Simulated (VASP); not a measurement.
# MgO in VASP: a series of runs

MgO is run at these levels: LDA; tasks: single point.

All numbers are computed with VASP 6.6.1; they aren't measurements. Logs are shortened: lines on timing, memory, paths and dates and some standing lists are left out, and cuts for length are marked.

### 1 The cell of the first run

The cell holds a slab with vacuum, 2 atoms: a = 3.208 Å, b = 3.208 Å, c = 28.000 Å, α = 90.00°, β = 90.00°, γ = 120.00°.

### 2 Single point, LDA

File INCAR:

```
PREC = Accurate
ENCUT = 520
EDIFF = 1E-6
ISMEAR = 0
SIGMA = 0.02
LREAL = False
LASPH = True
NELM = 120
ALGO = Normal
ISIF = 2
LWAVE = False
LCHARG = False
LDIPOL = True
IDIPOL = 3
DIPOL = 0.5 0.5 0.500
GGA = CA
NBANDS = 11
GGA_COMPAT = False
NELMDL = -8
```

File KPOINTS:

```
regular mesh
0
Gamma
  9 9 1
```

File POSCAR:

```
MgO
1.0
    3.2080000000      0.0000000000      0.0000000000
   -1.6040000000      2.7782094953      0.0000000000
    0.0000000000      0.0000000000     28.0000000000
Mg O
1 1
Direct
    0.3333333333      0.6666666667      0.5051071429
    0.6666666667      0.3333333333      0.4948928571
```

Potentials or basis: VASP PAW LDA potentials, release 64 (Mg, O).

Started as:

```sh
$ cat potpaw_LDA.64/Mg/POTCAR potpaw_LDA.64/O/POTCAR > POTCAR
$ mpirun -np 1 vasp_std > vasp.out
```

OUTCAR:

```text
PREC = Accurate
   ENCUT = 520
   EDIFF = 1E-6
   ISMEAR = 0
   LREAL = False
   LASPH = True
   NELM = 120
   ISIF = 2
   GGA = CA
   NELMDL = -8

 ion  position               nearest neighbor table
   1  0.333  0.667  0.505-   2 1.87   2 1.87   2 1.87
   2  0.667  0.333  0.495-   1 1.87   1 1.87   1 1.87

  LATTYP: Found a hexagonal cell.
 ALAT       =     3.2080000000
 C/A-ratio  =     8.7281795511

  Lattice vectors:

 A1 = (   3.2080000000,   0.0000000000,   0.0000000000)
 A2 = (  -1.6040000000,   2.7782094953,   0.0000000000)
 A3 = (   0.0000000000,   0.0000000000,  28.0000000000)

Analysis of symmetry for initial positions (statically):
=====================================================================
 Subroutine PRICEL returns:
 Original cell was already a primitive cell.

 Routine SETGRP: Setting up the symmetry group for a
 hexagonal supercell.

 Subroutine GETGRP returns: Found  6 space group operations
 (whereof  6 operations were pure point group operations)
 out of a pool of 24 trial point group operations.

The static configuration has the point symmetry C_3v.

Analysis of symmetry for dynamics (positions and initial velocities):
=====================================================================
 Subroutine PRICEL returns:
 Original cell was already a primitive cell.

 Routine SETGRP: Setting up the symmetry group for a
 hexagonal supercell.

 Subroutine GETGRP returns: Found  6 space group operations
 (whereof  6 operations were pure point group operations)
 out of a pool of 24 trial point group operations.

The dynamic configuration has the point symmetry C_3v.

 Subroutine INISYM returns: Found  6 space group operations
 (whereof  6 operations are pure point group operations),
 and found     1 'primitive' translations

----------------------------------------------------------------------------------------

                                     Primitive cell

  volume of cell :     249.5499

  direct lattice vectors                    reciprocal lattice vectors
     3.208000000  0.000000000  0.000000000     0.311720698  0.179972029  0.000000000
    -1.604000000  2.778209495  0.000000000     0.000000000  0.359944058  0.000000000
     0.000000000  0.000000000 28.000000000     0.000000000  0.000000000  0.035714286

  length of vectors
     3.208000000  3.208000000 28.000000000     0.359944058  0.359944058  0.035714286

  position of ions in fractional coordinates (direct lattice)
     0.333333333  0.666666667  0.505107143
     0.666666667  0.333333333  0.494892857

  ion indices of the primitive-cell ions
   primitive index   ion index
                 1           1
                 2           2

----------------------------------------------------------------------------------------

 KPOINTS: regular mesh

Automatic generation of k-mesh.
 Grid dimensions read from file:
 generate k-points for:    9    9    1

 Generating k-lattice:

  Cartesian coordinates                     Fractional coordinates (reciprocal lattice)
     0.034635633  0.019996892  0.000000000     0.111111111  0.000000000  0.000000000
     0.000000000  0.039993784  0.000000000     0.000000000  0.111111111  0.000000000
     0.000000000  0.000000000  0.035714286     0.000000000  0.000000000  1.000000000

  Length of vectors
     0.039993784  0.039993784  0.035714286

  Shift w.r.t. Gamma in fractional coordinates (k-lattice)
     0.000000000  0.000000000  0.000000000

 Subroutine IBZKPT returns following result:
 ===========================================

 Found     12 irreducible k-points:

 Following reciprocal coordinates:
            Coordinates               Weight
  0.000000  0.000000  0.000000      1.000000
  0.111111  0.000000  0.000000      6.000000
  0.222222  0.000000  0.000000      6.000000
  0.333333  0.000000  0.000000      6.000000
  0.444444  0.000000  0.000000      6.000000
  0.111111  0.111111  0.000000      6.000000
  0.222222  0.111111  0.000000     12.000000
  0.333333  0.111111  0.000000     12.000000
  0.444444  0.111111  0.000000      6.000000
  0.222222  0.222222  0.000000      6.000000
  0.333333  0.222222  0.000000     12.000000
  0.333333  0.333333  0.000000      2.000000
   k-points           NKPTS =     12   k-points in BZ     NKDIM =     12   number of bands    NBANDS=     11
   number of dos      NEDOS =    301   number of ions     NIONS =      2
   total plane-waves  NPLWV = 120960
   dimension x,y,z NGX =    24 NGY =   24 NGZ =  210
   dimension x,y,z NGXF=    48 NGYF=   48 NGZF=  420
   ions per type =               1   1
   NGX,Y,Z   is equivalent  to a cutoff of  12.44, 12.44, 12.47 a.u.
   NGXF,Y,Z  is equivalent  to a cutoff of  24.87, 24.87, 24.94 a.u.
 SYSTEM =  unknown system
   PREC   = accura    normal or accurate (medium, high low for compatibility)
   ISTART =      0    job   : 0-new  1-cont  2-samecut
   ICHARG =      2    charge: 1-file 2-atom 10-const
   ISPIN  =      1    spin polarized calculation?
   LNONCOLLINEAR =      F non collinear calculations
   LSORBIT =      F    spin-orbit coupling
   LASPH  =      T    aspherical Exc in radial PAW
   ENCUT  =  520.0 eV  38.22 Ry    6.18 a.u.   5.96  5.96 52.06*2*pi/ulx,y,z
   NELM   =    120;   NELMIN=  2; NELMDL= -8     # of ELM steps
   EDIFF  = 0.1E-05   stopping-criterion for ELM
   LREAL  =      F    real-space projection
   EDIFFG = 0.1E-04   stopping-criterion for IOM
   NSW    =      0    number of steps for IOM
   IBRION =     -1    ionic relax: 0-MD 1-quasi-New 2-CG
   NFREE  =      0    steps in history (QN), initial steepest desc. (CG)
   ISIF   =      2    stress and relaxation
   ISYM   =      2    0-nonsym 1-usesym 2-fastsym
   POTIM  = 0.5000    time-step for ionic-motion
   TEBEG  =    0.0;   TEEND  =   0.0 temperature during run
   PSTRESS=    0.0 pullay stress
   NELECT =       8.0000    total number of electrons
   NUPDOWN=      -1.0000    fix difference up-down
   EMIN   =  10.00;   EMAX   =-10.00  energy-range for DOS
   EFERMI =   0.00;   METHOD = LEGACY
   ISMEAR =     0;   SIGMA  =   0.02  broadening in eV -4-tet -1-fermi 0-gaus
   EFERMI_NEDOS =   21; number of points for ismear=-14 and -15
   IALGO  =     38    algorithm
   IMIX   =      4    mixing-type and parameters
     AMIX     =   0.40;   BMIX     =  1.00
     AMIX_MAG =   1.60;   BMIX_MAG =  1.00
  volume/ion in A,a.u.               =     124.77       842.02
  Fermi-wavevector in a.u.,A,eV,Ry     =   0.520059  0.982768  3.679846  0.270461
  Thomas-Fermi vector in A             =   1.537730
   LORBIT       =      0    0 simple, 1 ext, 2 COOP (PROOUT), +10 PAW based schemes
   GGA     = CA    functional components
   LHFCALC =     F    Hartree Fock is set to
   AEXX    =    0.0000 exact exchange contribution
   IVDW    =     0    specifies the selected vdW correction
   LEPSILON=     F    determine dielectric tensor
   LRPA    =     F    only Hartree local field effects (RPA)
 non-spin polarized calculation
 Gauss-broadening in eV      SIGMA  =   0.02
  energy-cutoff  :      520.00
  volume of cell :      249.55
 maximum number of plane-waves:      6780
 NGX is ok and might be reduce to    24
   NGX = 11   NGY = 11   NGZ =105

 number of electron       7.9999999 magnetization

 dipolmoment           0.000000      0.000000     -0.136702 electrons x Angstroem

 Free energy of the ion-electron system (eV)
  ---------------------------------------------------
  ext. energy  EPLUGINS =         0.00000000
  ---------------------------------------------------
  free energy    TOTEN  =       -11.83457758 eV

  energy without entropy =      -11.83457758  energy(sigma->0) =      -11.83457758

 E-fermi :  -5.3508     XC(G=0):  -1.4535

 val. band max:       -5.4368693855   @ k =   0.3333   0.3333   0.0000
 cond. band min:      -2.6502428434   @ k =   0.0000   0.0000   0.0000
 fundamental gap:      2.7866265421
 Fermi energy:        -5.3507922562

 k-point     1 :       0.0000    0.0000    0.0000
  band No.  band energies     occupation
      1     -20.5190      2.00000
      2      -6.6175      2.00000
      3      -5.6018      2.00000
      4      -5.6018      2.00000
      5      -2.6502      0.00000
      6      -0.6718      0.00000
      7      -0.1906      0.00000
      8       0.5983      0.00000
      9       1.3328      0.00000
     10       2.1278      0.00000
     11       2.2304      0.00000

 k-point     2 :       0.1111    0.0000    0.0000
  band No.  band energies     occupation
      1     -20.4630      2.00000
      2      -6.5259      2.00000
      3      -5.9370      2.00000
      4      -5.6325      2.00000
      5      -2.3602      0.00000
      6      -0.4186      0.00000
      7       0.0744      0.00000
      8       0.8634      0.00000
      9       1.5389      0.00000
     10       2.3666      0.00000
     11       2.4673      0.00000

 k-point     3 :       0.2222    0.0000    0.0000
  band No.  band energies     occupation
      1     -20.3178      2.00000
      2      -6.7216      2.00000
      3      -6.1737      2.00000
      4      -5.7085      2.00000
      5      -1.6578      0.00000
      6       0.3171      0.00000
      7       0.8314      0.00000
      8       1.6169      0.00000
      9       2.1316      0.00000
     10       3.0534      0.00000
     11       3.1896      0.00000
[... 99 lines left out ...]
 k-point    11 :       0.3333    0.2222    0.0000
  band No.  band energies     occupation
      1     -19.9824      2.00000
      2      -7.4301      2.00000
      3      -6.4908      2.00000
      4      -5.5000      2.00000
      5       1.1515      0.00000
      6       2.9113      0.00000
      7       3.8691      0.00000
      8       4.3325      0.00000
      9       4.5667      0.00000
     10       5.0460      0.00000
     11       5.5769      0.00000

 k-point    12 :       0.3333    0.3333    0.0000
  band No.  band energies     occupation
      1     -19.9523      2.00000
      2      -7.1285      2.00000
      3      -6.9530      2.00000
      4      -5.4369      2.00000
      5       2.1825      0.00000
      6       2.4741      0.00000
      7       4.0789      0.00000
      8       5.3719      0.00000
      9       5.5378      0.00000
     10       5.7868      0.00000
     11       5.8949      0.00000

------------------------ aborting loop because EDIFF is reached ----------------------------------------

 vacuum level on the upper side and lower side of the slab       (xc-potential included)        -1.374         1.351

  FORCE on cell =-STRESS in cart. coord.  units (eV):
  Direction    XX          YY          ZZ          XY          YZ          ZX
  --------------------------------------------------------------------------------------
  -------------------------------------------------------------------------------------
  Total        0.4861737      0.4861737     -0.4183810     -0.0000000      0.0000000      0.0000000
  in kB        3.1213656      3.1213656     -2.6861185     -0.0000000      0.0000000      0.0000000
  external PRESSURE =       1.1855376 kB  Pullay stress =       0.0000000 kB

 VOLUME and BASIS-vectors are now :
 -----------------------------------------------------------------------------
  energy-cutoff  :      520.00
  volume of cell :      249.55
      direct lattice vectors                 reciprocal lattice vectors
     3.208000000  0.000000000  0.000000000     0.311720698  0.179972029  0.000000000
    -1.604000000  2.778209495  0.000000000     0.000000000  0.359944058  0.000000000
     0.000000000  0.000000000 28.000000000     0.000000000  0.000000000  0.035714286

 POSITION                                       TOTAL-FORCE (eV/Angst)
 -----------------------------------------------------------------------------------
     -0.00000      1.85214     14.14300        -0.000000      0.000000     -1.414236
      1.60400      0.92607     13.85700         0.000000      0.000000      1.414236
 -----------------------------------------------------------------------------------
    total drift:                               -0.000000      0.000000     -0.000376

  FREE ENERGIE OF THE ION-ELECTRON SYSTEM (eV)
  ---------------------------------------------------
  free  energy   TOTEN  =       -11.8345775826 eV

  energy  without entropy=      -11.8345775826  energy(sigma->0) =      -11.83457758

 vacuum level on the upper side and lower side of the slab        -0.825         1.972
```

Run time: 46 s. Hardware: 1 thread of Intel Xeon 8481C, shared host; peak memory 0.27 GiB.

What came out:

* Free energy: -11.8346 eV
* Largest force: 1.414 eV/Å
* Band gap on the k mesh: 2.79 eV (least direct gap 2.95 eV)

Forces in eV/Å, atoms in the order of the input:
```
Mg   0.000  0.000 -1.414
O    0.000  0.000  1.414
```

### 3 Single point, LDA

This run uses another cell than the first one.

File INCAR:

```
SYSTEM = MgO
ALGO     = Normal         ! electronic algorithm
DIPOL    = 0.5 0.5 0.500
EDIFF    = 1E-6           ! SCF threshold, eV
ENCUT    = 520            ! plane-wave cutoff, eV
GGA      = CA             ! functional
GGA_COMPAT= .False.      
IDIPOL   = 3            
ISIF     = 2              ! what is computed and relaxed
ISMEAR   = 0              ! smearing method
LASPH    = .True.         ! aspherical terms in the spheres
LCHARG   = .False.        ! write CHGCAR
LDIPOL   = .True.       
LREAL    = .False.        ! projectors in reciprocal space
LWAVE    = .False.        ! write WAVECAR
NBANDS   = 11             ! bands
NELM     = 120            ! most SCF steps
NELMDL   = -8           
PREC     = Accurate       ! precision mode
SIGMA    = 0.02           ! smearing width, eV
```

File KPOINTS:

```
k-points
0
Gamma
  9 9 1
  0 0 0
```

File POSCAR:

```
MgO
1.0
    3.1660000000      0.0000000000      0.0000000000
   -1.5830000000      2.7418364284      0.0000000000
    0.0000000000      0.0000000000     28.0000000000
Mg O
1 1
Direct
    0.3333333333      0.6666666667      0.5153035714
    0.6666666667      0.3333333333      0.4846964286
```

Potentials or basis: VASP PAW LDA potentials, release 64 (Mg, O).

Started as:

```sh
$ cat potpaw_LDA.64/Mg/POTCAR potpaw_LDA.64/O/POTCAR > POTCAR
$ mpirun -np 1 vasp_std > vasp.out
```

Run time: 48 s. Hardware: 1 thread of Intel Xeon 8481C, shared host; peak memory 0.27 GiB.

Results (log left out):

| Item | Value |
| --- | --- |
| Free energy | -10.2199 eV |
| Largest force | 4.237 eV/Å |
| Band gap on the k mesh | 0.37 eV |

Forces in eV/Å, atoms in the order of the input:
```
Mg   0.000  0.000 -4.237
O    0.000  0.000  4.237
```

Levels at points of the mesh, in eV from the valence-band top:
| k point | band 1 | band 2 | band 3 | band 4 | band 5 | band 6 | band 7 | band 8 | band 9 |
| --- | --- | --- | --- | --- | --- | --- | --- | --- | --- |
| (0.00, 0.00, 0.00) | -15.41 | -2.70 | 0.00 | 0.00 | 0.37 | 2.81 | 3.39 | 4.38 | 5.68 |

Caveat: semilocal functionals underestimate gaps, and a narrow one can read as zero.

(Part 1 of 2 ends here.)
